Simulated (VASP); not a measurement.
# NbSiB3 (Pm-3m) in VASP: a series of runs

NbSiB3 is run at these levels: PBE; tasks: single point, relaxation of cell and atoms.

Everything below comes from runs of VASP 6.6.1. Logs are shortened: lines on timing, memory, paths and dates and some standing lists are left out, and cuts for length are marked.

## (1) The cell of the first run

It takes space group Pm-3m (No. 221, cubic). Conventional cell: a = 3.852 Å, b = 3.852 Å, c = 3.852 Å, α = 90.00°, β = 90.00°, γ = 90.00°. Within 3.6 Å of Nb (site symmetry m-3m) lie 12 B at 2.72 Å and 8 Si at 3.34 Å. Within 2.6 Å of Si (site symmetry m-3m) lie 6 B at 1.93 Å. Within 2.6 Å of B (site symmetry 4/mmm) lie 2 Si at 1.93 Å.

The cell was generated, and may not be a known phase.

## (2) Single point, PBE, collinear spin

Input file INCAR:

```
SYSTEM = NbSiB3
  PREC = Accurate
  ENCUT = 500
  EDIFF = 1E-6
  ISMEAR = 0
  SIGMA = 0.1
  LREAL = .False.
  LASPH = .True.
  NELM = 200
  ALGO = Normal
  ISIF = 2
  LWAVE = .False.
  LCHARG = .True.
  ISPIN = 2
  MAGMOM = 1 0 0 0 0
  LORBIT = 11
  LMAXMIX = 4
  GGA = PE
  LELF = .True.
  LVHAR = .True.
  NBANDS = 25
  GGA_COMPAT = .False.
```

Input file KPOINTS:

```
Automatic mesh
0
Gamma
  4 4 4
  0 0 0
```

Input file POSCAR:

```
NbSiB3
1.0
    3.8523370070      0.0000000000      0.0000000000
    0.0000000000      3.8523370070      0.0000000000
    0.0000000000      0.0000000000      3.8523370070
Nb Si B
1 1 3
Direct
    0.0000000000      0.0000000000      0.0000000000
    0.5000000000      0.5000000000      0.5000000000
    0.5000000000      0.5000000000      0.0000000000
    0.5000000000      0.0000000000      0.5000000000
    0.0000000000      0.5000000000      0.5000000000
```

Potentials or basis: VASP PAW PBE potentials, release 64 (Nb_sv, Si, B).

Run with:

```
$ cat potpaw_PBE.64/Nb_sv/POTCAR potpaw_PBE.64/Si/POTCAR potpaw_PBE.64/B/POTCAR > POTCAR
$ mpirun -np 1 vasp_std > vasp.out
```

OUTCAR:

```text
SYSTEM = NbSiB3
   PREC = Accurate
   ENCUT = 500
   EDIFF = 1E-6
   ISMEAR = 0
   LREAL = .False.
   LASPH = .True.
   NELM = 200
   ISIF = 2
   ISPIN = 2
   LORBIT = 11
   GGA = PE

 ion  position               nearest neighbor table
   1  0.000  0.000  0.000-
   2  0.500  0.500  0.500-   3 1.93   4 1.93   5 1.93   3 1.93   4 1.93   5 1.93
   3  0.500  0.500  0.000-   2 1.93   2 1.93
   4  0.500  0.000  0.500-   2 1.93   2 1.93
   5  0.000  0.500  0.500-   2 1.93   2 1.93

  LATTYP: Found a simple cubic cell.
 ALAT       =     3.8523370070

  Lattice vectors:

 A1 = (   3.8523370070,   0.0000000000,   0.0000000000)
 A2 = (   0.0000000000,   3.8523370070,   0.0000000000)
 A3 = (   0.0000000000,   0.0000000000,   3.8523370070)

Analysis of symmetry for initial positions (statically):
=====================================================================
 Subroutine PRICEL returns:
 Original cell was already a primitive cell.

 Routine SETGRP: Setting up the symmetry group for a
 simple cubic supercell.

 Subroutine GETGRP returns: Found 48 space group operations
 (whereof 48 operations were pure point group operations)
 out of a pool of 48 trial point group operations.

The static configuration has the point symmetry O_h .

Analysis of symmetry for dynamics (positions and initial velocities):
=====================================================================
 Subroutine PRICEL returns:
 Original cell was already a primitive cell.

 Routine SETGRP: Setting up the symmetry group for a
 simple cubic supercell.

 Subroutine GETGRP returns: Found 48 space group operations
 (whereof 48 operations were pure point group operations)
 out of a pool of 48 trial point group operations.

The dynamic configuration has the point symmetry O_h .

Analysis of structural, dynamic, and magnetic symmetry:
=====================================================================
 Subroutine PRICEL returns:
 Original cell was already a primitive cell.

 Routine SETGRP: Setting up the symmetry group for a
 simple cubic supercell.

 Subroutine GETGRP returns: Found 48 space group operations
 (whereof 48 operations were pure point group operations)
 out of a pool of 48 trial point group operations.

[... 116 lines left out ...]
   GGA     = PE    functional components
   LHFCALC =     F    Hartree Fock is set to
   AEXX    =    0.0000 exact exchange contribution
   IVDW    =     0    specifies the selected vdW correction
   LEPSILON=     F    determine dielectric tensor
   LRPA    =     F    only Hartree local field effects (RPA)
 spin polarized calculation
 Gauss-broadening in eV      SIGMA  =   0.10
  energy-cutoff  :      500.00
  volume of cell :       57.17
 maximum number of plane-waves:      1472
   NGX = 15   NGY = 15   NGZ = 15

 number of electron      25.9999997 magnetization      -0.0013568

 number of electron      25.9999997 magnetization       0.0003980

 Free energy of the ion-electron system (eV)
  ---------------------------------------------------
  ext. energy  EPLUGINS =         0.00000000
  ---------------------------------------------------
  free energy    TOTEN  =       -29.26012190 eV

  energy without entropy =      -29.23356003  energy(sigma->0) =      -29.24684096

 E-fermi :   8.7401     XC(G=0): -11.6381

 val. band max:        8.7149131137   @ k =   0.5000   0.5000   0.2500
 cond. band min:       8.7435208855   @ k =   0.5000   0.0000   0.0000
 fundamental gap:      0.0286077719
 Fermi energy:         8.7400900974

 spin component 1

 k-point     1 :       0.0000    0.0000    0.0000
  band No.  band energies     occupation
      1     -47.2815      1.00000
      2     -23.2618      1.00000
      3     -23.2618      1.00000
      4     -23.2618      1.00000
      5      -4.9117      1.00000
      6       3.0303      1.00000
[... 269 lines left out ...]
     24      19.6329      0.00000
     25      19.6329      0.00000
 Fermi energy:         8.7400900974

 spin component 2

 k-point     1 :       0.0000    0.0000    0.0000
  band No.  band energies     occupation
      1     -47.2814      1.00000
      2     -23.2616      1.00000
      3     -23.2616      1.00000
      4     -23.2616      1.00000
      5      -4.9117      1.00000
      6       3.0303      1.00000
[... 269 lines left out ...]
     24      19.6330      0.00000
     25      19.6330      0.00000

------------------------ aborting loop because EDIFF is reached ----------------------------------------

  FORCE on cell =-STRESS in cart. coord.  units (eV):
  Direction    XX          YY          ZZ          XY          YZ          ZX
  --------------------------------------------------------------------------------------
  -------------------------------------------------------------------------------------
  Total       -0.0072460     -0.0072460     -0.0072460     -0.0000000     -0.0000000      0.0000000
  in kB       -0.2030653     -0.2030653     -0.2030653     -0.0000000     -0.0000000      0.0000000
  external PRESSURE =      -0.2030653 kB  Pullay stress =       0.0000000 kB

 VOLUME and BASIS-vectors are now :
 -----------------------------------------------------------------------------
  energy-cutoff  :      500.00
  volume of cell :       57.17
      direct lattice vectors                 reciprocal lattice vectors
     3.852337007  0.000000000  0.000000000     0.259582689  0.000000000  0.000000000
     0.000000000  3.852337007  0.000000000     0.000000000  0.259582689  0.000000000
     0.000000000  0.000000000  3.852337007     0.000000000  0.000000000  0.259582689

 POSITION                                       TOTAL-FORCE (eV/Angst)
 -----------------------------------------------------------------------------------
      0.00000      0.00000      0.00000         0.000000      0.000000      0.000000
      1.92617      1.92617      1.92617         0.000000      0.000000      0.000000
      1.92617      1.92617      0.00000         0.000000      0.000000      0.000000
      1.92617      0.00000      1.92617         0.000000      0.000000      0.000000
      0.00000      1.92617      1.92617         0.000000      0.000000      0.000000
 -----------------------------------------------------------------------------------
    total drift:                               -0.000000     -0.000000      0.000000

  FREE ENERGIE OF THE ION-ELECTRON SYSTEM (eV)
  ---------------------------------------------------
  free  energy   TOTEN  =       -29.2601218988 eV

  energy  without entropy=      -29.2335600308  energy(sigma->0) =      -29.24684096

 total charge

# of ion       s       p       d       tot
------------------------------------------
    1        2.110   5.953   2.325  10.389
    2        0.725   1.073   0.000   1.798
    3        0.779   1.015   0.000   1.794
    4        0.779   1.015   0.000   1.794
    5        0.779   1.015   0.000   1.794
--------------------------------------------------
tot          5.174  10.071   2.325  17.570

 magnetization (x)

# of ion       s       p       d       tot
------------------------------------------
    1        0.000   0.000   0.000   0.000
    2        0.000   0.000   0.000   0.000
    3        0.000   0.000   0.000   0.000
    4        0.000   0.000   0.000   0.000
    5        0.000   0.000   0.000   0.000
--------------------------------------------------
tot          0.000   0.000   0.000   0.000
```

stdout:

```text
POSCAR found type information on POSCAR NbSiB
 POSCAR found :  3 types and       5 ions
 scaLAPACK will be used
 LDA part: xc-table for (Slater+PW92), standard interpolation
 POSCAR, INCAR and KPOINTS ok, starting setup
 FFT: planning ... GRIDC
 FFT: planning ... GRID_SOFT
 FFT: planning ... GRID
 WAVECAR not read
 entering main loop
```

Wall time 26 s (1 thread of Intel Xeon 8481C, shared host); peak memory 0.18 GiB.

What came out:

- Free energy: -29.2601 eV
- Pressure: 0.0 GPa
- Band gap on the k mesh: zero (filled and empty bands overlap)
- Net moment: 0.00 μB per cell
- Valence electrons inside the program's atomic spheres: Nb 10.39; Si 1.80; B 1.79

Levels at points of the mesh, in eV from the Fermi level:
Spin up:
| k point | band 10 | band 11 | band 12 | band 13 | band 14 | band 15 | band 16 | band 17 |
| --- | --- | --- | --- | --- | --- | --- | --- | --- |
| (0.00, 0.00, 0.00) | -5.25 | -0.09 | -0.09 | -0.09 | 0.14 | 1.28 | 1.28 | 2.12 |
| (0.50, 0.00, 0.00) | -3.11 | -1.47 | -0.53 | -0.53 | 0.00 | 0.00 | 0.18 | 0.28 |
| (0.50, 0.50, 0.00) | -2.84 | -2.79 | -2.79 | 0.63 | 1.05 | 1.22 | 1.22 | 1.93 |
| (0.50, 0.50, 0.50) | -4.06 | -4.06 | 1.06 | 1.06 | 1.79 | 1.79 | 1.79 | 2.06 |
Spin down:
| k point | band 11 | band 12 | band 13 | band 14 | band 15 | band 16 |
| --- | --- | --- | --- | --- | --- | --- |
| (0.00, 0.00, 0.00) | -0.09 | -0.09 | -0.09 | 0.14 | 1.28 | 1.28 |
| (0.50, 0.00, 0.00) | -1.47 | -0.53 | -0.53 | 0.00 | 0.00 | 0.18 |
| (0.50, 0.50, 0.00) | -2.79 | -2.79 | 0.63 | 1.05 | 1.22 | 1.22 |
| (0.50, 0.50, 0.50) | -4.06 | 1.06 | 1.06 | 1.79 | 1.79 | 1.79 |

Caveat: the k points lie up to 0.41 Å⁻¹ apart, too coarse for converged energies and pressures of a metal.

## (3) Single point, PBE

Input file INCAR:

```
SYSTEM = NbSiB3
PREC = Accurate
ENCUT = 500
EDIFF = 1E-6
ISMEAR = 0
SIGMA = 0.1
LREAL = .False.
LASPH = .True.
NELM = 120
ALGO = Normal
ISIF = 2
LWAVE = .False.
LCHARG = .True.
GGA = PE
LELF = .True.
LVHAR = .True.
NBANDS = 21
GGA_COMPAT = .False.
```

Input file KPOINTS:

```
regular mesh
0
Gamma
  6 6 6
  0 0 0
```

POSCAR is that of step 2.

Potentials or basis: VASP PAW PBE potentials, release 64 (Nb_sv, Si, B).

Run with:

```
$ cat potpaw_PBE.64/Nb_sv/POTCAR potpaw_PBE.64/Si/POTCAR potpaw_PBE.64/B/POTCAR > POTCAR
$ mpirun -np 1 vasp_std > vasp.out
```

It took 16 s on 1 thread of Intel Xeon (Emerald Rapids), shared host; peak memory 0.17 GiB.

Results (log left out):

| Item | Value |
| --- | --- |
| Free energy | -29.3408 eV |
| Pressure | 0.0 GPa |
| Band gap on the k mesh | zero (bands 13 and 14 overlap by 1.73 eV) |

Levels at points of the mesh, in eV from the Fermi level:
| k point | band 9 | band 10 | band 11 | band 12 | band 13 | band 14 | band 15 | band 16 | band 17 | band 18 |
| --- | --- | --- | --- | --- | --- | --- | --- | --- | --- | --- |
| (0.00, 0.00, 0.00) | -5.46 | -5.46 | -0.24 | -0.24 | -0.24 | -0.07 | 1.09 | 1.09 | 1.89 | 1.89 |
| (0.50, 0.00, 0.00) | -3.86 | -3.29 | -1.70 | -0.75 | -0.75 | -0.19 | -0.19 | 0.03 | 0.10 | 1.41 |
| (0.50, 0.50, 0.00) | -4.43 | -3.07 | -2.98 | -2.98 | 0.48 | 0.89 | 1.00 | 1.00 | 1.67 | 1.80 |
| (0.50, 0.50, 0.50) | -4.28 | -4.28 | -4.28 | 0.92 | 0.92 | 1.63 | 1.63 | 1.63 | 1.80 | 1.80 |

## (4) Relaxation of cell and atoms, PBE

This run uses another cell than the first one, of 9.93 Å³/atom.

Input file INCAR:

```
PREC     = Accurate       # precision mode
ENCUT    = 500            # plane-wave cutoff, eV
EDIFF    = 1E-7           # SCF threshold, eV
ISMEAR   = 0              # smearing method
SIGMA    = 0.1            # smearing width, eV
LREAL    = F              # projectors in reciprocal space
LASPH    = T              # aspherical terms in the spheres
NELM     = 120            # most SCF steps
ALGO     = Normal         # electronic algorithm
ISIF     = 3              # what is computed and relaxed
LWAVE    = F              # write WAVECAR
LCHARG   = F              # write CHGCAR
GGA      = PE             # functional
IBRION   = 2              # ionic algorithm
NSW      = 90             # ionic steps
EDIFFG   = -0.04          # ionic threshold
GGA_COMPAT= F            
NELMIN   = 4
```

Input file KPOINTS:

```
regular mesh
0
Gamma
  6 6 6
```

Changes to POSCAR since step 3:

```diff
@@ -2,5 +2,5 @@
 1.0
-    3.8523370070      0.0000000000      0.0000000000
-    0.0000000000      3.8523370070      0.0000000000
-    0.0000000000      0.0000000000      3.8523370070
+    3.6752257400      0.0000000000      0.0000000000
+    0.0000000000      3.6752257400      0.0000000000
+    0.0000000000      0.0000000000      3.6752257400
 Nb Si B
```

Potentials or basis: VASP PAW PBE potentials, release 64 (Nb_sv, Si, B).

Run with:

```
$ cat potpaw_PBE.64/Nb_sv/POTCAR potpaw_PBE.64/Si/POTCAR potpaw_PBE.64/B/POTCAR > POTCAR
$ mpirun -np 1 vasp_std > vasp.out
```

OUTCAR:

```text
PREC = Accurate
   ENCUT = 500
   EDIFF = 1E-7
   ISMEAR = 0
   LREAL = F
   LASPH = T
   NELM = 120
   ISIF = 3
   GGA = PE
   IBRION = 2
   NSW = 90
   EDIFFG = -0.04
   NELMIN = 4

 ion  position               nearest neighbor table
   1  0.000  0.000  0.000-   3 2.60   4 2.60   5 2.60   4 2.60   5 2.60   3 2.60   5 2.60   5 2.60
                             3 2.60   4 2.60   4 2.60   3 2.60
   2  0.500  0.500  0.500-   3 1.84   4 1.84   5 1.84   3 1.84   4 1.84   5 1.84
   3  0.500  0.500  0.000-   2 1.84   2 1.84   1 2.60   1 2.60   1 2.60   1 2.60
   4  0.500  0.000  0.500-   2 1.84   2 1.84   1 2.60   1 2.60   1 2.60   1 2.60
   5  0.000  0.500  0.500-   2 1.84   2 1.84   1 2.60   1 2.60   1 2.60   1 2.60

  LATTYP: Found a simple cubic cell.
 ALAT       =     3.6752257400

  Lattice vectors:

 A1 = (   3.6752257400,   0.0000000000,   0.0000000000)
 A2 = (   0.0000000000,   3.6752257400,   0.0000000000)
[... 184 lines left out ...]
 cond. band min:      10.7431361075   @ k =   0.5000   0.1667   0.1667
 fundamental gap:      0.0194417539
 Fermi energy:        10.7280970735

 k-point     1 :       0.0000    0.0000    0.0000
  band No.  band energies     occupation
      1     -45.3464      2.00000
      2     -21.3632      2.00000
      3     -21.3632      2.00000
      4     -21.3632      2.00000
      5      -4.2756      2.00000
      6       4.0819      2.00000
[... 466 lines left out ...]
--------------------------------------- Ionic step        3  -------------------------------------------

 number of electron      25.9999997 magnetization

 Free energy of the ion-electron system (eV)
  ---------------------------------------------------
  ext. energy  EPLUGINS =         0.00000000
  ---------------------------------------------------
  free energy    TOTEN  =       -29.33638023 eV

  energy without entropy =      -29.32946564  energy(sigma->0) =      -29.33292294

 E-fermi :   8.9356     XC(G=0): -11.6405

 val. band max:        8.9079213943   @ k =   0.5000   0.3333   0.0000
 cond. band min:       8.9619776332   @ k =   0.5000   0.0000   0.0000
 fundamental gap:      0.0540562389
 Fermi energy:         8.9355582708

 k-point     1 :       0.0000    0.0000    0.0000
  band No.  band energies     occupation
      1     -47.2145      2.00000
      2     -23.1983      2.00000
      3     -23.1983      2.00000
      4     -23.1983      2.00000
      5      -4.9452      2.00000
      6       2.9894      2.00000
[... 421 lines left out ...]
  FREE ENERGIE OF THE ION-ELECTRON SYSTEM (eV)
  ---------------------------------------------------
  free  energy   TOTEN  =       -29.3363802326 eV

  energy  without entropy=      -29.3294656439  energy(sigma->0) =      -29.33292294

 reached required accuracy - stopping structural energy minimisation
```

OSZICAR:

```text
N       E                     dE             d eps       ncg     rms          rms(c)
DAV:   1     0.165645270656E+03    0.16565E+03   -0.13064E+04   680   0.142E+03
DAV:   2    -0.262554142055E+02   -0.19190E+03   -0.18888E+03   900   0.429E+02
DAV:   3    -0.361219819171E+02   -0.98666E+01   -0.95843E+01  1205   0.742E+01
DAV:   4    -0.363982560345E+02   -0.27627E+00   -0.27425E+00   928   0.115E+01
[... 52 lines left out ...]
DAV:  10    -0.293363810137E+02    0.37041E-06   -0.10277E-05  1092   0.194E-02    0.532E-03
DAV:  11    -0.293363803975E+02    0.61621E-06   -0.58901E-07   816   0.780E-03    0.147E-03
DAV:  12    -0.293363800679E+02    0.32956E-06   -0.22710E-07   460   0.373E-03    0.897E-04
DAV:  13    -0.293363803303E+02   -0.26238E-06   -0.41133E-08   373   0.234E-03    0.712E-04
DAV:  14    -0.293363802326E+02    0.97734E-07   -0.24823E-08   387   0.107E-03
   3 F= -.29336380E+02 E0= -.29332923E+02  d E =-.591896E+00
```

It took 60 s on 1 thread of Intel Xeon (Emerald Rapids), shared host; peak memory 0.17 GiB.

What came out:

- Free energy: -29.3364 eV
- Relaxed volume: 11.44 Å³/atom
- Relaxed cell: a = 3.853 Å, b = 3.853 Å, c = 3.853 Å, α = 90.00°, β = 90.00°, γ = 90.00°
- Space group after relaxing (to 0.1 Å): Pm-3m (No. 221)
- Energy gained by relaxing: 118.4 meV/atom
- Ionic steps: 3
- Pressure after relaxing: -0.1 GPa
- Band gap on the k mesh: zero (bands 13 and 14 overlap by 1.73 eV)

The path:
```csv
step,energy change (eV),largest force (eV/Å),pressure (GPa),volume (Å³)
1,0.0000,0.0000,28.34,49.64
2,-0.3197,0.0000,-12.92,63.36
3,-0.5919,0.0000,-0.12,57.20
```

Final structure:
```
CELL_PARAMETERS angstrom
3.85302 0.00000 0.00000
0.00000 3.85302 0.00000
0.00000 0.00000 3.85302
ATOMIC_POSITIONS crystal
Nb 0.00000 0.00000 0.00000
Si 0.50000 0.50000 0.50000
B 0.50000 0.50000 0.00000
B 0.50000 0.00000 0.50000
B 0.00000 0.50000 0.50000
```

Caveat: the volume moved by over 15 % at a fixed basis, so the end points are rough; the highest band is partly filled, so the run has too few bands.

## (5) The runs side by side

```csv
task,spin,cell,k mesh,gap on the mesh (eV),pressure (GPa)
single point,collinear,"a = 3.852 Å, 5 atoms",4 × 4 × 4,none,0.0
single point,off,"a = 3.852 Å, 5 atoms",6 × 6 × 6,none,0.0
relaxation of cell and atoms,off,"relaxed from a = 3.675 Å, 5 atoms",6 × 6 × 6,none,-0.1
```

Alike in all rows: level PBE; potentials or basis VASP PAW PBE potentials, release 64 (Nb_sv, Si, B); cutoff (eV) 500; smearing gaussian 0.1 eV.

Caveats: some runs use coarse meshes; the volume moved by over 15 % at a fixed basis, so the end points are rough (at least some runs); the highest band is partly filled, so the run has too few bands (at least some runs).

Total energies depend on the potentials used, so only differences within one code and one set of settings carry meaning.

The gap in the log of VASP goes by the Fermi energy; the results here count the filled bands.